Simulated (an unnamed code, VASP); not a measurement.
One calculation of MgCd2SeS2, two programs

The input INCAR:

```
SYSTEM = MgCd2SeS2
ALGO = Normal ; EDIFF = 1E-6
EDIFFG = -0.01 ; ENCUT = 600
GGA = PE ; IBRION = 2
ISIF = 3 ; ISMEAR = 0
LASPH = .True. ; LCHARG = .False.
LREAL = .False. ; LWAVE = .False.
NELM = 100 ; NSW = 100
PREC = Accurate ; SIGMA = 0.1
```

File KPOINTS:

```
k-points
0
Gamma
  8 8 6
  0 0 0
```

The input POSCAR:

```
MgCd2SeS2
1.0
    4.7688460300      0.0000000000      0.0000000000
    0.0000000000      4.7688460300      0.0000000000
    0.0000000000      0.0000000000      6.4120343000
Mg Cd Se S
1 2 1 2
Direct
    0.0000000000      0.0000000000      0.5000000000
    0.5000000000      0.5000000000      0.2536999900
    0.5000000000      0.5000000000      0.7463000100
    0.0000000000      0.0000000000      0.0000000000
    0.0000000000      0.5000000000      0.0000000000
    0.5000000000      0.0000000000      0.0000000000
```

Input for the unnamed code:

```yaml
crystal:
  lattice:
    - [4.76884603, 0.0, 0.0]
    - [0.0, 4.76884603, 0.0]
    - [0.0, 0.0, 6.4120343]
  atoms:
    - { symbol: Mg, position: [0.0, 0.0, 0.5] }
    - { symbol: Cd, position: [0.5, 0.5, 0.25369999] }
    - { symbol: Cd, position: [0.5, 0.5, 0.74630001] }
    - { symbol: Se, position: [0.0, 0.0, 0.0] }
    - { symbol: S, position: [0.0, 0.5, 0.0] }
    - { symbol: S, position: [0.5, 0.0, 0.0] }
basis:
  ecutwfc: 420
kpoints:
  mp_grid: { grid: [8, 8, 6] }
hamiltonian:
  xc: pbe
scf:
  occupations: { method: gaussian, width: 0.1 }
output:
  forces: true
  stress: true
  eigenvalues: true
  write_density: true
  write_potential: true
  elf: true
  volumetric_format: npy
relax:
  adjacent_minimum: "off"
  f_tol: 0.01
  max_steps: 80
  cell: { stress_tol: 0.05 }
```

Change from the starting cell: species swapped into the LaAl2BRu2 type (P4/mmm, No. 123).

Alike in both runs: task relaxation of cell and atoms; functional PBE; k mesh 8 × 8 × 6; occupations gaussian, width 0.1 eV; no spin polarisation.

|  | VASP | unnamed code |
| --- | --- | --- |
| version | VASP 6.6.1 | unnamed code |
| potentials or method | VASP PAW PBE potentials, release 64 (Mg, Cd, Se, S) | scalar-relativistic, plane waves, PAW |
| plane-wave cutoff (eV) | 600 | 420 |
| valence electrons in the cell | 44 | 78 |

|  | VASP | unnamed code | unnamed code less VASP |
| --- | --- | --- | --- |
| gap on the k mesh at the Fermi level, each at its own relaxed structure (eV) | none | none | - |
| relaxed volume (Å³/atom) | 24.58 | 24.51 | -0.069 |
| relaxed length of the cell vector where the two differ most in proportion (Å) | 5.522 | 5.511 | -0.0103 |

A gap of «none» marks a metal or a gap that the smearing closes. VASP's potentials hold 44 valence electrons a cell and the unnamed code's 78, so a difference there can come from the potentials and not from the codes.

Cost of the runs:

|  | unnamed code | VASP |
| --- | --- | --- |
| wall time | 285 s | not given |
| run on | 1 thread | 1 core |
| processor | Arm Neoverse V1 | Intel Xeon Platinum 8488C (Sapphire Rapids) |
| launch command | `dft run input.yaml --threads 1 --pin off --max-ram 2560MiB --backend cpu --events-out ev --progress --plain --runs-dir out` | `mpirun -np 1 vasp_std > vasp.out` |

Each time is that of a single run on a shared host, so it is rough. The unnamed code's time covers its whole relaxation, of 9 steps. The unnamed code was a development build. These times show the scale of the cost.
